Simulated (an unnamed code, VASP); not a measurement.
TeAs3F in VASP and in the unnamed code

```xyz
5
Lattice="5.8808 0.0000 0.0000 -2.9404 5.0929 0.0000 0.0000 0.0000 4.7389" Properties=species:S:1:pos:R:3 pbc="T T T"
Te    0.0000    3.3953    2.3694
As   -1.2932    4.1419    0.0000
As    0.0000    1.9020    0.0000
As    1.2932    4.1419    0.0000
F     0.0000    0.0000    2.3694
```

Alike in both runs: functional PBE; k mesh 6 × 6 × 4; occupations gaussian, width 0.1 eV; no spin polarisation.

The unnamed code relaxed the structure, and its values are those at the end. VASP's run is a single point on that final structure, the one shown.

|  | VASP | unnamed code |
| --- | --- | --- |
| version | VASP 6.6.1 | unnamed code |
| potentials or method | VASP PAW PBE potentials, release 64 (Te, As, F) | scalar-relativistic, plane waves, PAW |
| plane-wave cutoff (eV) | 600 | 420 |
| valence electrons in the cell | 28 | 68 |

```tsv
	VASP	unnamed code	unnamed code less VASP
gap on the k mesh at the Fermi level (eV)	none	none	-
pressure (GPa)	0.1	0.1	-0.03
rms of the force components (eV/Å)	0.027	0.005	-0.0223
```

A gap of «none» marks a metal or a gap that the smearing closes. VASP's potentials hold 28 valence electrons a cell and the unnamed code's 68, so a difference there can come from the potentials and not from the codes.

Spin-orbit coupling is off throughout.

Run times:

- unnamed code: 5.0 min of wall time on 1 thread of an Arm Neoverse N1, started by `dft run input.yaml --threads 1 --pin off --max-ram 2560MiB --backend cpu --events-out ev --progress --plain --runs-dir out`.

Each time is that of a single run on a shared host, so it is rough. The unnamed code's time covers its whole relaxation, of 14 steps. The unnamed code was a development build.
